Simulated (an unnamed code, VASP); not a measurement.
**Two plane-wave programs on Sn2H**

```
Sn H
1.0
     3.36251    0.00000    0.00000
    -1.68126    2.91202    0.00000
     0.00000    0.00000   12.12776
Sn H
4 2
Cartesian
  0.0000 1.9413 10.6884
  1.6813 0.9707 1.4394
  1.6813 0.9707 4.6245
  0.0000 1.9413 7.5033
  0.0000 1.9413 3.0319
  1.6813 0.9707 9.0958
```

Change from the starting cell: species swapped into the TcB2 type (P6_3/mmc, No. 194).

Alike in both runs: functional PBE; k mesh 12 × 12 × 4; occupations gaussian, width 0.1 eV; no spin polarisation.

The unnamed code relaxed the structure, and its values are those at the end. VASP's run is a single point on that final structure, the one shown.

|  | VASP | unnamed code |
| --- | --- | --- |
| version | VASP 6.6.1 | unnamed code |
| potentials or method | VASP PAW PBE potentials, release 64 (Sn_d, H) | scalar-relativistic, plane waves, PAW |
| plane-wave cutoff (eV) | 520 | 420 |
| valence electrons in the cell | 58 | 58 |

|  | VASP | unnamed code | unnamed code less VASP |
| --- | --- | --- | --- |
| gap on the k mesh at the Fermi level (eV) | none | none | - |
| pressure (GPa) | -0.1 | 0.0 | +0.07 |

A gap of «none» marks a metal or a gap that the smearing closes.

Time and hardware:

- unnamed code: 113 s of wall time on 1 thread of an Intel Xeon at 2.7 GHz, started by `dft run input.yaml --threads 1 --pin off --max-ram 2560MiB --backend cpu --events-out ev --progress --plain --runs-dir out`.

Each time is that of a single run on a shared host, so it is rough. The unnamed code's time covers its whole relaxation, of 6 steps. The unnamed code was a development build.
